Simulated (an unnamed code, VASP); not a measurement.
**Al3B2As in VASP and in the unnamed code**

```
Al B As
1.0
     2.83186    0.00000    0.00000
     0.00000    2.83186    0.00000
     0.00000    0.00000    9.86001
Al B As
3 2 1
Cartesian
  0.0000 0.0000 6.3399
  0.0000 0.0000 3.6202
  1.4159 1.4159 8.4640
  0.0000 0.0000 -0.0250
  1.4159 1.4159 4.8990
  1.4159 1.4159 1.3520
```

Change from the starting cell: species swapped into the Zr3TiCu2 type (P4mm, No. 99).

Alike in both runs: functional PBE; k mesh 6 × 6 × 2; occupations gaussian, width 0.1 eV; no spin polarisation.

The unnamed code relaxed the structure, and its values are those at the end. VASP's run is a single point on that final structure, the one shown.

```csv
,VASP,unnamed code
version,VASP 6.6.1,unnamed code
potentials or method,"VASP PAW PBE potentials, release 64 (Al, B, As)","scalar-relativistic, plane waves, PAW"
plane-wave cutoff (eV),520,420
valence electrons in the cell,20,30
```

The unnamed code gave:

```
gap on the k mesh at the Fermi level (eV) : none
pressure (GPa)                            : 0.0
rms of the force components (eV/Å)        : 0.012
```

Problem. What did VASP give for the same quantities?

Solution. gap on the k mesh at the Fermi level (eV): none; pressure (GPa): 0.0; rms of the force components (eV/Å): 0.015.

A gap of «none» marks a metal or a gap that the smearing closes. VASP's potentials hold 20 valence electrons a cell and the unnamed code's 30, so a difference there can come from the potentials and not from the codes.

The k mesh is coarse, so the values compare programs but aren't converged.

Run times:

- unnamed code: 41 s of wall time on 1 thread of an Arm Neoverse V1, started by `dft run input.yaml --threads 1 --pin off --max-ram 2560MiB --backend cpu --events-out ev --progress --plain --runs-dir out`.

Each time is that of a single run on a host shared with other jobs, which can slow it. The unnamed code's time covers its whole relaxation, of 7 steps. The unnamed code was a development build. These times show the scale of the cost.
